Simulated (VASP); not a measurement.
# Ru (P6_3/mmc) in VASP: single point with PBE

Aim: the single point of Ru with PBE.

All numbers are computed with VASP 6.6.1; they aren't measurements. Logs are shortened: lines on timing, memory, paths and dates and some standing lists are left out, and cuts for length are marked.

## (1) The cell of the first run

Symmetry: P6_3/mmc, No. 194, hexagonal system. Conventional cell: a = 2.698 Å, b = 2.698 Å, c = 4.273 Å, α = 90.00°, β = 90.00°, γ = 120.00°. Within 3.5 Å of Ru (site symmetry -6m2) lie 12 Ru at 2.64 to 2.70 Å.

## (2) Single point, PBE

File INCAR:

```
SYSTEM = Ru
ALGO = Normal
EDIFF = 1E-6
ENCUT = 500
GGA = PE
GGA_COMPAT = .False.
ISIF = 2
ISMEAR = -1
LASPH = .True.
LCHARG = .False.
LREAL = .False.
LWAVE = .False.
NBANDS = 21
NELM = 120
PREC = Accurate
SIGMA = 0.1
```

File KPOINTS:

```
k-points
0
Gamma
  12 12 7
  0 0 0
```

File POSCAR:

```
Ru
1.0
    2.6984410400      0.0000000000      0.0000000000
   -1.3492205200      2.3369184900      0.0000000000
    0.0000000000      0.0000000000      4.2730500000
Ru
2
Direct
    0.3333333300      0.6666666700      0.2500000000
    0.6666666700      0.3333333300      0.7500000000
```

Potentials or basis: VASP PAW PBE potentials, release 64 (Ru_pv).

Command:

```console
$ cat potpaw_PBE.64/Ru_pv/POTCAR > POTCAR
$ mpirun -np 1 vasp_std > vasp.out
```

OUTCAR:

```text
SYSTEM = Ru
   EDIFF = 1E-6
   ENCUT = 500
   GGA = PE
   ISIF = 2
   ISMEAR = -1
   LASPH = .True.
   LREAL = .False.
   NELM = 120
   PREC = Accurate

 ion  position               nearest neighbor table
   1  0.333  0.667  0.250-   2 2.64   2 2.64   2 2.64   2 2.64   2 2.64   2 2.64
   2  0.667  0.333  0.750-   1 2.64   1 2.64   1 2.64   1 2.64   1 2.64   1 2.64

  LATTYP: Found a hexagonal cell.
 ALAT       =     2.6984410400
 C/A-ratio  =     1.5835254270

  Lattice vectors:

 A1 = (   2.6984410400,   0.0000000000,   0.0000000000)
 A2 = (  -1.3492205200,   2.3369184900,   0.0000000000)
 A3 = (   0.0000000000,   0.0000000000,   4.2730500000)

Analysis of symmetry for initial positions (statically):
=====================================================================
 Subroutine PRICEL returns:
 Original cell was already a primitive cell.

 Routine SETGRP: Setting up the symmetry group for a
 hexagonal supercell.

 Subroutine GETGRP returns: Found 24 space group operations
 (whereof 12 operations were pure point group operations)
 out of a pool of 24 trial point group operations.

The static configuration has the point symmetry D_3d.
 The point group associated with its full space group is D_6h.

Analysis of symmetry for dynamics (positions and initial velocities):
=====================================================================
 Subroutine PRICEL returns:
 Original cell was already a primitive cell.

 Routine SETGRP: Setting up the symmetry group for a
 hexagonal supercell.

 Subroutine GETGRP returns: Found 24 space group operations
 (whereof 12 operations were pure point group operations)
 out of a pool of 24 trial point group operations.

The dynamic configuration has the point symmetry D_3d.
 The point group associated with its full space group is D_6h.

 Subroutine INISYM returns: Found 24 space group operations
 (whereof 12 operations are pure point group operations),
 and found     1 'primitive' translations

----------------------------------------------------------------------------------------

                                     Primitive cell

  volume of cell :      26.9460

  direct lattice vectors                    reciprocal lattice vectors
     2.698441040  0.000000000  0.000000000     0.370584343  0.213956970  0.000000000
    -1.349220520  2.336918490  0.000000000     0.000000000  0.427913941  0.000000000
     0.000000000  0.000000000  4.273050000     0.000000000  0.000000000  0.234024877

  length of vectors
     2.698441040  2.698441039  4.273050000     0.427913940  0.427913941  0.234024877

  position of ions in fractional coordinates (direct lattice)
     0.333333330  0.666666670  0.250000000
     0.666666670  0.333333330  0.750000000

  ion indices of the primitive-cell ions
   primitive index   ion index
                 1           1
                 2           2

----------------------------------------------------------------------------------------

 KPOINTS: k-points

Automatic generation of k-mesh.
 Grid dimensions read from file:
 generate k-points for:   12   12    7

 Generating k-lattice:

  Cartesian coordinates                     Fractional coordinates (reciprocal lattice)
     0.030882029  0.017829748  0.000000000     0.083333333 -0.000000000  0.000000000
     0.000000000  0.035659495  0.000000000     0.000000000  0.083333333  0.000000000
     0.000000000  0.000000000  0.033432125     0.000000000  0.000000000  0.142857143

  Length of vectors
     0.035659495  0.035659495  0.033432125

  Shift w.r.t. Gamma in fractional coordinates (k-lattice)
     0.000000000  0.000000000  0.000000000

 Subroutine IBZKPT returns following result:
 ===========================================

 Found     76 irreducible k-points:

 Following reciprocal coordinates:
            Coordinates               Weight
  0.000000  0.000000  0.000000      1.000000
  0.083333 -0.000000  0.000000      6.000000
  0.166667 -0.000000  0.000000      6.000000
  0.250000 -0.000000  0.000000      6.000000
  0.333333  0.000000  0.000000      6.000000
  0.416667 -0.000000  0.000000      6.000000
[... 16 lines left out ...]
  0.250000 -0.000000  0.142857     12.000000
  0.333333  0.000000  0.142857     12.000000
 [... further k-points ...]
   k-points           NKPTS =     76   k-points in BZ     NKDIM =     76   number of bands    NBANDS=     21
   number of dos      NEDOS =    301   number of ions     NIONS =      2
   total plane-waves  NPLWV =  12800
   dimension x,y,z NGX =    20 NGY =   20 NGZ =   32
   dimension x,y,z NGXF=    40 NGYF=   40 NGZF=   64
   ions per type =               2
   NGX,Y,Z   is equivalent  to a cutoff of  12.32, 12.32, 12.45 a.u.
   NGXF,Y,Z  is equivalent  to a cutoff of  24.64, 24.64, 24.90 a.u.
 SYSTEM =  Ru
   PREC   = accura    normal or accurate (medium, high low for compatibility)
   ISTART =      0    job   : 0-new  1-cont  2-samecut
   ICHARG =      2    charge: 1-file 2-atom 10-const
   ISPIN  =      1    spin polarized calculation?
   LNONCOLLINEAR =      F non collinear calculations
   LSORBIT =      F    spin-orbit coupling
   LASPH  =      T    aspherical Exc in radial PAW
   ENCUT  =  500.0 eV  36.75 Ry    6.06 a.u.   4.92  4.92  7.79*2*pi/ulx,y,z
   NELM   =    120;   NELMIN=  2; NELMDL= -5     # of ELM steps
   EDIFF  = 0.1E-05   stopping-criterion for ELM
   LREAL  =      F    real-space projection
   EDIFFG = 0.1E-04   stopping-criterion for IOM
   NSW    =      0    number of steps for IOM
   IBRION =     -1    ionic relax: 0-MD 1-quasi-New 2-CG
   NFREE  =      0    steps in history (QN), initial steepest desc. (CG)
   ISIF   =      2    stress and relaxation
   ISYM   =      2    0-nonsym 1-usesym 2-fastsym
   POTIM  = 0.5000    time-step for ionic-motion
   TEBEG  =    0.0;   TEEND  =   0.0 temperature during run
   PSTRESS=    0.0 pullay stress
   NELECT =      28.0000    total number of electrons
   NUPDOWN=      -1.0000    fix difference up-down
   EMIN   =  10.00;   EMAX   =-10.00  energy-range for DOS
   EFERMI =   0.00;   METHOD = LEGACY
   ISMEAR =    -1;   SIGMA  =   0.10  broadening in eV -4-tet -1-fermi 0-gaus
   EFERMI_NEDOS =   21; number of points for ismear=-14 and -15
   IALGO  =     38    algorithm
   IMIX   =      4    mixing-type and parameters
     AMIX     =   0.40;   BMIX     =  1.00
     AMIX_MAG =   1.60;   BMIX_MAG =  1.00
  volume/ion in A,a.u.               =      13.47        90.92
  Fermi-wavevector in a.u.,A,eV,Ry     =   1.658171  3.133489 37.409647  2.749532
  Thomas-Fermi vector in A             =   2.745798
   LORBIT       =      0    0 simple, 1 ext, 2 COOP (PROOUT), +10 PAW based schemes
   GGA     = PE    functional components
   LHFCALC =     F    Hartree Fock is set to
   AEXX    =    0.0000 exact exchange contribution
   IVDW    =     0    specifies the selected vdW correction
   LEPSILON=     F    determine dielectric tensor
   LRPA    =     F    only Hartree local field effects (RPA)
 non-spin polarized calculation
  energy-cutoff  :      500.00
  volume of cell :       26.95
 maximum number of plane-waves:       699
 NGX is ok and might be reduce to    20

 number of electron      28.0000004 magnetization

 Free energy of the ion-electron system (eV)
  ---------------------------------------------------
  ext. energy  EPLUGINS =         0.00000000
  ---------------------------------------------------
  free energy    TOTEN  =       -18.48918010 eV

  energy without entropy =      -18.43967086  energy(sigma->0) =      -18.46442548

 E-fermi :  13.0031     XC(G=0): -14.1680

 val. band max:       12.9464408958   @ k =   0.4167   0.0833   0.2857
 cond. band min:      13.0107320038   @ k =   0.3333   0.1667   0.2857
 fundamental gap:      0.0642911080
 Fermi energy:        13.0031074166

 k-point     1 :       0.0000    0.0000    0.0000
  band No.  band energies     occupation
      1     -30.6938      2.00000
      2     -29.7436      2.00000
      3     -29.7436      2.00000
      4     -29.5700      2.00000
      5     -29.5700      2.00000
      6     -29.5230      2.00000
[... 13 lines left out ...]
     20      23.3881      0.00000
     21      23.4469      0.00000

 k-point     2 :       0.0833   -0.0000    0.0000
  band No.  band energies     occupation
      1     -30.6696      2.00000
      2     -29.7951      2.00000
      3     -29.7609      2.00000
      4     -29.6238      2.00000
      5     -29.5771      2.00000
      6     -29.5342      2.00000
[... 13 lines left out ...]
     20      23.3881      0.00000
     21      23.4304      0.00000

 k-point     3 :       0.1667   -0.0000    0.0000
  band No.  band energies     occupation
      1     -30.6003      2.00000
      2     -29.9359      2.00000
      3     -29.8068      2.00000
      4     -29.7675      2.00000
      5     -29.5977      2.00000
      6     -29.5679      2.00000
[... 13 lines left out ...]
     20      23.3880      0.00000
     21      23.4062      0.00000

 k-point     4 :       0.2500   -0.0000    0.0000
  band No.  band energies     occupation
      1     -30.4955      2.00000
      2     -30.1283      2.00000
      3     -29.9571      2.00000
      4     -29.8668      2.00000
      5     -29.6280      2.00000
      6     -29.6239      2.00000
[... 13 lines left out ...]
     20      23.3880      0.00000
     21      23.3962      0.00000

 k-point     5 :       0.3333    0.0000    0.0000
  band No.  band energies     occupation
      1     -30.3714      2.00000
      2     -30.3203      2.00000
      3     -30.1396      2.00000
      4     -29.9247      2.00000
      5     -29.6989      2.00000
      6     -29.6598      2.00000
[... 13 lines left out ...]
     20      23.3874      0.00000
     21      23.3894      0.00000
[... 382 lines left out ...]
     20      23.3880      0.00000
     21      24.3472      0.00000

 k-point    22 :       0.1667   -0.0000    0.1429
  band No.  band energies     occupation
      1     -30.5596      2.00000
      2     -29.9203      2.00000
      3     -29.8056      2.00000
      4     -29.7965      2.00000
      5     -29.6082      2.00000
      6     -29.5899      2.00000
[... 13 lines left out ...]
     20      23.3880      0.00000
     21      24.3351      0.00000

 k-point    23 :       0.2500   -0.0000    0.1429
  band No.  band energies     occupation
      1     -30.4815      2.00000
      2     -30.0971      2.00000
      3     -29.9929      2.00000
      4     -29.8552      2.00000
      5     -29.6400      2.00000
      6     -29.6346      2.00000
[... 13 lines left out ...]
     20      23.3879      0.00000
     21      24.4187      0.00000

 k-point    24 :       0.3333    0.0000    0.1429
  band No.  band energies     occupation
      1     -30.4456      2.00000
      2     -30.2309      2.00000
      3     -30.1560      2.00000
      4     -29.9118      2.00000
      5     -29.6968      2.00000
      6     -29.6731      2.00000
[... 13 lines left out ...]
     20      23.3879      0.00000
     21      24.6055      0.00000

 [... further k-points ...]

------------------------ aborting loop because EDIFF is reached ----------------------------------------

  FORCE on cell =-STRESS in cart. coord.  units (eV):
  Direction    XX          YY          ZZ          XY          YZ          ZX
  --------------------------------------------------------------------------------------
  -------------------------------------------------------------------------------------
  Total        1.2027973      1.2027973      1.1728090     -0.0000000      0.0000000      0.0000000
  in kB       71.5168816     71.5168815     69.7338090     -0.0000000      0.0000000      0.0000000
  external PRESSURE =      70.9225240 kB  Pullay stress =       0.0000000 kB

 VOLUME and BASIS-vectors are now :
 -----------------------------------------------------------------------------
  energy-cutoff  :      500.00
  volume of cell :       26.95
      direct lattice vectors                 reciprocal lattice vectors
     2.698441040  0.000000000  0.000000000     0.370584343  0.213956970  0.000000000
    -1.349220520  2.336918490  0.000000000     0.000000000  0.427913941  0.000000000
     0.000000000  0.000000000  4.273050000     0.000000000  0.000000000  0.234024877

 POSITION                                       TOTAL-FORCE (eV/Angst)
 -----------------------------------------------------------------------------------
     -0.00000      1.55795      1.06826         0.000000      0.000000      0.000000
      1.34922      0.77897      3.20479        -0.000000     -0.000000      0.000000
 -----------------------------------------------------------------------------------
    total drift:                               -0.000004      0.000003     -0.000000

  FREE ENERGIE OF THE ION-ELECTRON SYSTEM (eV)
  ---------------------------------------------------
  free  energy   TOTEN  =       -18.4891800990 eV

  energy  without entropy=      -18.4396708615  energy(sigma->0) =      -18.46442548
```

Run time: 23 s. Hardware: 1 thread of Intel Xeon 8481C, shared host; peak memory 0.16 GiB.

Results:

- Free energy: -18.4892 eV
- Pressure: 7.1 GPa
- Band gap on the k mesh: zero (bands 14 and 15 overlap by 3.00 eV)

Stress tensor (GPa, compression positive):
```
7.15 0.00 0.00
0.00 7.15 0.00
0.00 0.00 6.97
```

Caveat: the cell stands under pressure.

The gap in the log of VASP goes by the Fermi energy; the results here count the filled bands.